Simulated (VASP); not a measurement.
# KCr2MoF6 (Fm-3m) in VASP: further runs

KCr2MoF6 is run at these levels: PBE; tasks: single point.

Program: VASP 6.6.1. These are calculated values, not measurements. Logs are shortened: lines on timing, memory, paths and dates and some standing lists are left out, and cuts for length are marked.

**1. The cell of the first run**

The structure is cubic, space group Fm-3m (No. 225). Conventional cell: a = 7.825 Å, b = 7.825 Å, c = 7.825 Å, α = 90.00°, β = 90.00°, γ = 90.00°. Mo (site symmetry m-3m) has 6 F at 1.78 Å within 2.4 Å. Within 2.8 Å of K (site symmetry m-3m) lie 6 F at 2.14 Å. Cr (site symmetry -43m) has 12 F at 2.77 Å and 4 Mo at 3.39 Å and 4 K at 3.39 Å within 3.7 Å. F (site symmetry 4mm) has 1 Mo at 1.78 Å and 1 K at 2.14 Å within 2.4 Å.

**2. Single point, PBE**

The input, INCAR:

```
PREC = Accurate
ENCUT = 520
EDIFF = 1E-7
ISMEAR = -1
SIGMA = 0.1
LREAL = False
LASPH = True
NELM = 60
ALGO = Normal
ISIF = 2
LWAVE = False
LCHARG = False
GGA = PE
NBANDS = 56
```

The input, KPOINTS:

```
Automatic mesh
0
Gamma
  4 4 4
```

The input, POSCAR:

```
KCr2MoF6
1.0
    0.0000000000      3.9127290000      3.9127290000
    3.9127290000      0.0000000000      3.9127290000
    3.9127290000      3.9127290000      0.0000000000
Mo K Cr F
1 1 2 6
Direct
    0.0000000000      0.0000000000      0.0000000000
    0.5000000000      0.5000000000      0.5000000000
    0.2500000000      0.2500000000      0.2500000000
    0.7500000000      0.7500000000      0.7500000000
    0.7730000000      0.2270000000      0.2270000000
    0.2270000000      0.7730000000      0.2270000000
    0.2270000000      0.7730000000      0.7730000000
    0.7730000000      0.2270000000      0.7730000000
    0.2270000000      0.2270000000      0.7730000000
    0.7730000000      0.7730000000      0.2270000000
```

Potentials or basis: VASP PAW PBE potentials, release 64 (Mo_sv, K_sv, Cr_pv, F).

Launch:

```console
> cat potpaw_PBE.64/Mo_sv/POTCAR potpaw_PBE.64/K_sv/POTCAR potpaw_PBE.64/Cr_pv/POTCAR potpaw_PBE.64/F/POTCAR > POTCAR
> mpirun -np 1 vasp_std > vasp.out
```

OUTCAR:

```text
PREC = Accurate
   ENCUT = 520
   EDIFF = 1E-7
   ISMEAR = -1
   LREAL = False
   LASPH = True
   NELM = 60
   ISIF = 2
   GGA = PE

 ion  position               nearest neighbor table
   1  0.000  0.000  0.000-   5 1.78   6 1.78   7 1.78   8 1.78   9 1.78  10 1.78
   2  0.500  0.500  0.500-   5 2.14   6 2.14   7 2.14   8 2.14   9 2.14  10 2.14   3 3.39   3 3.39
                             3 3.39   4 3.39   4 3.39   4 3.39   4 3.39   3 3.39
   3  0.250  0.250  0.250-   2 3.39   2 3.39   2 3.39   2 3.39
   4  0.750  0.750  0.750-   2 3.39   2 3.39   2 3.39   2 3.39
   5  0.773  0.227  0.227-   1 1.78   2 2.14
   6  0.227  0.773  0.227-   1 1.78   2 2.14
   7  0.227  0.773  0.773-   1 1.78   2 2.14
   8  0.773  0.227  0.773-   1 1.78   2 2.14
   9  0.227  0.227  0.773-   1 1.78   2 2.14
  10  0.773  0.773  0.227-   1 1.78   2 2.14

  LATTYP: Found a face centered cubic cell.
 ALAT       =     7.8254580000

  Lattice vectors:

 A1 = (   0.0000000000,   3.9127290000,   3.9127290000)
 A2 = (   3.9127290000,   0.0000000000,   3.9127290000)
 A3 = (   3.9127290000,   3.9127290000,   0.0000000000)

Analysis of symmetry for initial positions (statically):
=====================================================================
 Subroutine PRICEL returns:
 Original cell was already a primitive cell.

 Routine SETGRP: Setting up the symmetry group for a
 face centered cubic supercell.

 Subroutine GETGRP returns: Found 48 space group operations
 (whereof 48 operations were pure point group operations)
 out of a pool of 48 trial point group operations.

The static configuration has the point symmetry O_h .

Analysis of symmetry for dynamics (positions and initial velocities):
=====================================================================
 Subroutine PRICEL returns:
 Original cell was already a primitive cell.

 Routine SETGRP: Setting up the symmetry group for a
 face centered cubic supercell.

 Subroutine GETGRP returns: Found 48 space group operations
 (whereof 48 operations were pure point group operations)
 out of a pool of 48 trial point group operations.

The dynamic configuration has the point symmetry O_h .

 Subroutine INISYM returns: Found 48 space group operations
 (whereof 48 operations are pure point group operations),
 and found     1 'primitive' translations

----------------------------------------------------------------------------------------

                                     Primitive cell

  volume of cell :     119.8034

  direct lattice vectors                    reciprocal lattice vectors
     0.000000000  3.912729000  3.912729000    -0.127788048  0.127788048  0.127788048
     3.912729000  0.000000000  3.912729000     0.127788048 -0.127788048  0.127788048
     3.912729000  3.912729000  0.000000000     0.127788048  0.127788048 -0.127788048

  length of vectors
     5.533434418  5.533434418  5.533434418     0.221335391  0.221335391  0.221335391

  position of ions in fractional coordinates (direct lattice)
     0.000000000  0.000000000  0.000000000
     0.500000000  0.500000000  0.500000000
     0.250000000  0.250000000  0.250000000
     0.750000000  0.750000000  0.750000000
     0.773000000  0.227000000  0.227000000
     0.227000000  0.773000000  0.227000000
     0.227000000  0.773000000  0.773000000
     0.773000000  0.227000000  0.773000000
     0.227000000  0.227000000  0.773000000
     0.773000000  0.773000000  0.227000000

  ion indices of the primitive-cell ions
   primitive index   ion index
                 1           1
                 2           2
                 3           3
                 4           4
                 5           5
                 6           6
                 7           7
                 8           8
                 9           9
                10          10

----------------------------------------------------------------------------------------

 KPOINTS: Automatic mesh

Automatic generation of k-mesh.
 Grid dimensions read from file:
 generate k-points for:    4    4    4

 Generating k-lattice:

  Cartesian coordinates                     Fractional coordinates (reciprocal lattice)
    -0.031947012  0.031947012  0.031947012     0.250000000  0.000000000  0.000000000
     0.031947012 -0.031947012  0.031947012     0.000000000  0.250000000  0.000000000
     0.031947012  0.031947012 -0.031947012     0.000000000  0.000000000  0.250000000

  Length of vectors
     0.055333848  0.055333848  0.055333848

  Shift w.r.t. Gamma in fractional coordinates (k-lattice)
     0.000000000  0.000000000  0.000000000

 Subroutine IBZKPT returns following result:
 ===========================================

 Found      8 irreducible k-points:

 Following reciprocal coordinates:
            Coordinates               Weight
  0.000000  0.000000  0.000000      1.000000
  0.250000  0.000000  0.000000      8.000000
  0.500000  0.000000  0.000000      4.000000
  0.250000  0.250000  0.000000      6.000000
  0.500000  0.250000  0.000000     24.000000
 -0.250000  0.250000  0.000000     12.000000
  0.500000  0.500000  0.000000      3.000000
 -0.250000  0.500000  0.250000      6.000000
   k-points           NKPTS =      8   k-points in BZ     NKDIM =      8   number of bands    NBANDS=     56
   number of dos      NEDOS =    301   number of ions     NIONS =     10
   total plane-waves  NPLWV =  74088
   dimension x,y,z NGX =    42 NGY =   42 NGZ =   42
   dimension x,y,z NGXF=    84 NGYF=   84 NGZF=   84
   ions per type =               1   1   2   6
   NGX,Y,Z   is equivalent  to a cutoff of  12.62, 12.62, 12.62 a.u.
   NGXF,Y,Z  is equivalent  to a cutoff of  25.24, 25.24, 25.24 a.u.
 SYSTEM =  unknown system
   PREC   = accura    normal or accurate (medium, high low for compatibility)
   ISTART =      0    job   : 0-new  1-cont  2-samecut
   ICHARG =      2    charge: 1-file 2-atom 10-const
   ISPIN  =      1    spin polarized calculation?
   LNONCOLLINEAR =      F non collinear calculations
   LSORBIT =      F    spin-orbit coupling
   LASPH  =      T    aspherical Exc in radial PAW
   ENCUT  =  520.0 eV  38.22 Ry    6.18 a.u.  10.29 10.29 10.29*2*pi/ulx,y,z
   NELM   =     60;   NELMIN=  2; NELMDL= -5     # of ELM steps
   EDIFF  = 0.1E-06   stopping-criterion for ELM
   LREAL  =      F    real-space projection
   EDIFFG = 0.1E-05   stopping-criterion for IOM
   NSW    =      0    number of steps for IOM
   IBRION =     -1    ionic relax: 0-MD 1-quasi-New 2-CG
   NFREE  =      0    steps in history (QN), initial steepest desc. (CG)
   ISIF   =      2    stress and relaxation
   ISYM   =      2    0-nonsym 1-usesym 2-fastsym
   POTIM  = 0.5000    time-step for ionic-motion
   TEBEG  =    0.0;   TEEND  =   0.0 temperature during run
   PSTRESS=    0.0 pullay stress
   NELECT =      89.0000    total number of electrons
   NUPDOWN=      -1.0000    fix difference up-down
   EMIN   =  10.00;   EMAX   =-10.00  energy-range for DOS
   EFERMI =   0.00;   METHOD = LEGACY
   ISMEAR =    -1;   SIGMA  =   0.10  broadening in eV -4-tet -1-fermi 0-gaus
   EFERMI_NEDOS =   21; number of points for ismear=-14 and -15
   IALGO  =     38    algorithm
   IMIX   =      4    mixing-type and parameters
     AMIX     =   0.40;   BMIX     =  1.00
     AMIX_MAG =   1.60;   BMIX_MAG =  1.00
  volume/ion in A,a.u.               =      11.98        80.85
  Fermi-wavevector in a.u.,A,eV,Ry     =   1.482683  2.801865 29.910365  2.198350
  Thomas-Fermi vector in A             =   2.596439
   LORBIT       =      0    0 simple, 1 ext, 2 COOP (PROOUT), +10 PAW based schemes
   GGA     = PE    functional components
[... 5 lines left out ...]
 non-spin polarized calculation
  energy-cutoff  :      520.00
  volume of cell :      119.80
 maximum number of plane-waves:      3250
 NGX is ok and might be reduce to    42
   NGX = 21   NGY = 21   NGZ = 21

 number of electron      89.0000040 magnetization

 Free energy of the ion-electron system (eV)
  ---------------------------------------------------
  ext. energy  EPLUGINS =         0.00000000
  ---------------------------------------------------
  free energy    TOTEN  =       -42.20326416 eV

  energy without entropy =      -41.36313215  energy(sigma->0) =      -41.78319815

 E-fermi :   6.7533     XC(G=0): -10.9986

 val. band max:        6.7459709766   @ k =   0.5000   0.2500   0.0000
 cond. band min:       6.7653921747   @ k =  -0.2500   0.5000   0.2500
 fundamental gap:      0.0194211981
 Fermi energy:         6.7532775866

 k-point     1 :       0.0000    0.0000    0.0000
  band No.  band energies     occupation
      1     -56.6007      2.00000
      2     -35.9599      2.00000
      3     -35.9599      2.00000
      4     -35.9599      2.00000
      5     -35.9564      2.00000
      6     -35.9564      2.00000
[... 48 lines left out ...]
     55      11.7754      0.00000
     56      11.7754      0.00000

 k-point     2 :       0.2500    0.0000    0.0000
  band No.  band energies     occupation
      1     -56.6007      2.00000
      2     -35.9596      2.00000
      3     -35.9594      2.00000
      4     -35.9594      2.00000
      5     -35.9570      2.00000
      6     -35.9570      2.00000
[... 48 lines left out ...]
     55      11.8262      0.00000
     56      11.8262      0.00000

 k-point     3 :       0.5000    0.0000    0.0000
  band No.  band energies     occupation
      1     -56.6007      2.00000
      2     -35.9584      2.00000
      3     -35.9584      2.00000
      4     -35.9583      2.00000
      5     -35.9583      2.00000
      6     -35.9581      2.00000
[... 228 lines left out ...]
 k-point     7 :       0.5000    0.5000    0.0000
  band No.  band energies     occupation
      1     -56.6007      2.00000
      2     -35.9611      2.00000
      3     -35.9607      2.00000
      4     -35.9607      2.00000
      5     -35.9560      2.00000
      6     -35.9560      2.00000
[... 48 lines left out ...]
     55      10.8215      0.00000
     56      10.8215      0.00000

 k-point     8 :      -0.2500    0.5000    0.2500
  band No.  band energies     occupation
      1     -56.6007      2.00000
      2     -35.9610      2.00000
      3     -35.9608      2.00000
      4     -35.9583      2.00000
      5     -35.9583      2.00000
      6     -35.9558      2.00000
[... 48 lines left out ...]
     55       9.9991      0.00000
     56      12.2030      0.00000

------------------------ aborting loop because EDIFF is reached ----------------------------------------

  FORCE on cell =-STRESS in cart. coord.  units (eV):
  Direction    XX          YY          ZZ          XY          YZ          ZX
  --------------------------------------------------------------------------------------
  -------------------------------------------------------------------------------------
  Total       39.9022758     39.9022758     39.9022758      0.0000000      0.0000000     -0.0000000
  in kB      533.6284132    533.6284132    533.6284132      0.0000000      0.0000000     -0.0000000
  external PRESSURE =     533.6284132 kB  Pullay stress =       0.0000000 kB

 VOLUME and BASIS-vectors are now :
 -----------------------------------------------------------------------------
  energy-cutoff  :      520.00
  volume of cell :      119.80
      direct lattice vectors                 reciprocal lattice vectors
     0.000000000  3.912729000  3.912729000    -0.127788048  0.127788048  0.127788048
     3.912729000  0.000000000  3.912729000     0.127788048 -0.127788048  0.127788048
     3.912729000  3.912729000  0.000000000     0.127788048  0.127788048 -0.127788048

 POSITION                                       TOTAL-FORCE (eV/Angst)
 -----------------------------------------------------------------------------------
      0.00000      0.00000      0.00000        -0.000000     -0.000000     -0.000000
      3.91273      3.91273      3.91273        -0.000000     -0.000000     -0.000000
      1.95636      1.95636      1.95636        -0.000000     -0.000000     -0.000000
      5.86909      5.86909      5.86909         0.000000     -0.000000     -0.000000
      1.77638      3.91273      3.91273         4.306298     -0.000000     -0.000000
      3.91273      1.77638      3.91273        -0.000000      4.306298     -0.000000
      6.04908      3.91273      3.91273        -4.306298     -0.000000     -0.000000
      3.91273      6.04908      3.91273        -0.000000     -4.306298     -0.000000
      3.91273      3.91273      1.77638        -0.000000     -0.000000      4.306298
      3.91273      3.91273      6.04908        -0.000000     -0.000000     -4.306298
 -----------------------------------------------------------------------------------
    total drift:                               -0.000000     -0.000000     -0.000000

  FREE ENERGIE OF THE ION-ELECTRON SYSTEM (eV)
  ---------------------------------------------------
  free  energy   TOTEN  =       -42.2032641556 eV

  energy  without entropy=      -41.3631321460  energy(sigma->0) =      -41.78319815
```

It took 1.8 min on 1 thread of Intel Xeon Platinum 8375C at 2.90GHz (Ice Lake), shared host; peak memory 0.28 GiB.

Results:

```yaml
Free_energy: -42.2033 eV
Pressure: 53.4 GPa
Largest_force: 4.306 eV/Å
```

Forces in eV/Å, atoms in the order of the input:
```
Mo   0.000  0.000  0.000
K    0.000  0.000  0.000
Cr   0.000  0.000  0.000
Cr   0.000  0.000  0.000
F    4.306  0.000  0.000
F    0.000  4.306  0.000
F   -4.306  0.000  0.000
F    0.000 -4.306  0.000
F    0.000  0.000  4.306
F    0.000  0.000 -4.306
```

Caveat: an odd number of electrons without spin polarisation forces a metal; a magnetic or distorted state may lie lower; the run has no spin polarisation; semilocal functionals often make such compounds metallic where correlation or magnetic order opens a gap, which also shifts bond lengths. With open d or f shells a metallic result of PBE can be an artefact of self-interaction; +U or a hybrid may open a gap.

**3. Single point, PBE**

The input, INCAR:

```
SYSTEM = KCr2MoF6
ALGO = Normal ; EDIFF = 1E-6
ENCUT = 520 ; GGA = PE
ISIF = 2 ; ISMEAR = -1
LASPH = .True. ; LCHARG = .False.
LREAL = .False. ; LWAVE = .False.
NBANDS = 56 ; NELM = 80
PREC = Accurate ; SIGMA = 0.1
```

The input, KPOINTS:

```
k-points
0
Gamma
  4 4 4
  0 0 0
```

POSCAR is that of step 2.

Potentials or basis: VASP PAW PBE potentials, release 64 (Mo_sv, K_sv, Cr_pv, F).

Launch:

```console
> cat potpaw_PBE.64/Mo_sv/POTCAR potpaw_PBE.64/K_sv/POTCAR potpaw_PBE.64/Cr_pv/POTCAR potpaw_PBE.64/F/POTCAR > POTCAR
> mpirun -np 1 vasp_std > vasp.out
```

Run time: 1.7 min. Hardware: 1 thread of Intel Xeon Platinum 8375C at 2.90GHz (Ice Lake), shared host; peak memory 0.28 GiB.

It converged, with:

```yaml
Free_energy: -42.2033 eV
Pressure: 53.3 GPa
Largest_force: 4.308 eV/Å
```

Forces on the atoms (eV/Å):
```
Mo   0.000  0.000  0.000
K    0.000  0.000  0.000
Cr   0.000  0.000  0.000
Cr   0.000  0.000  0.000
F    4.308  0.000  0.000
F    0.000  4.308  0.000
F   -4.308  0.000  0.000
F    0.000 -4.308  0.000
F    0.000  0.000  4.308
F    0.000  0.000 -4.308
```

Levels at points of the mesh, in eV from the Fermi level:
| k point | band 40 | band 41 | band 42 | band 43 | band 44 | band 45 | band 46 | band 47 | band 48 | band 49 |
| --- | --- | --- | --- | --- | --- | --- | --- | --- | --- | --- |
| (0.00, 0.00, 0.00) | -0.67 | -0.67 | -0.63 | -0.63 | -0.63 | -0.22 | -0.22 | -0.22 | 0.28 | 0.28 |
| (0.50, 0.00, 0.00) | -0.44 | -0.32 | -0.16 | -0.13 | -0.13 | -0.05 | 0.09 | 0.09 | 0.15 | 0.15 |
| (0.50, 0.50, 0.00) | -0.31 | -0.26 | -0.20 | -0.01 | 0.19 | 0.19 | 0.23 | 0.23 | 0.36 | 0.37 |

Caveat: an odd number of electrons without spin polarisation forces a metal; a magnetic or distorted state may lie lower; the run has no spin polarisation; semilocal functionals often make such compounds metallic where correlation or magnetic order opens a gap, which also shifts bond lengths. With open d or f shells a metallic result of PBE can be an artefact of self-interaction; +U or a hybrid may open a gap.

(Continued in part 2 of 2.)
